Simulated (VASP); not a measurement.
## GaN: single point with r2SCAN

The system is GaN.

```
Ga N
1.0
     2.19988    2.19988    0.00000
    -2.19988    2.19988    0.00000
     0.00000    2.19988    2.19988
Ga N
1 1
Direct
  0.00000 0.00000 0.00000
  0.25000 0.75000 0.50000
```

```json
{
 "Program": "VASP 6.6.1",
 "Task": "single point",
 "Functional": "r2SCAN",
 "Potentials or basis": "VASP PAW PBE potentials, release 64 (Ga_d, N_h)",
 "Cutoff": "1460 eV",
 "k mesh": "10 × 10 × 10",
 "Occupations": "gaussian, width 0.01 eV",
 "Spin": "no spin polarisation"
}
```

The pressure is 16.1 GPa and the band gap on the k mesh is 2.60 eV.

Levels at points of the mesh, in eV from the valence-band top:
```
           k point  band 5  band 6  band 7  band 8  band 9  band 10  band 11  band 12  band 13  band 14
(0.00, 0.00, 0.00)  -13.47  -13.47    0.00    0.00    0.00     2.60    11.48    11.48    11.48    19.57
(0.50, 0.00, 0.00)  -13.42  -12.33   -7.66   -1.09   -1.09     5.68     9.82    11.39    11.39    17.18
(0.50, 0.50, 0.00)  -13.38  -11.96   -6.53   -3.05   -3.05     3.80     7.68    13.16    15.76    15.76
```

Wall time 2 min on 1 thread of Intel(R) Xeon(R) 6975P-C (Granite Rapids), on a shared host, peak memory 0.31 GiB.

Caveat: the cell stands under pressure; the PAW data sets were made with another functional, which shifts forces and pressure a little.
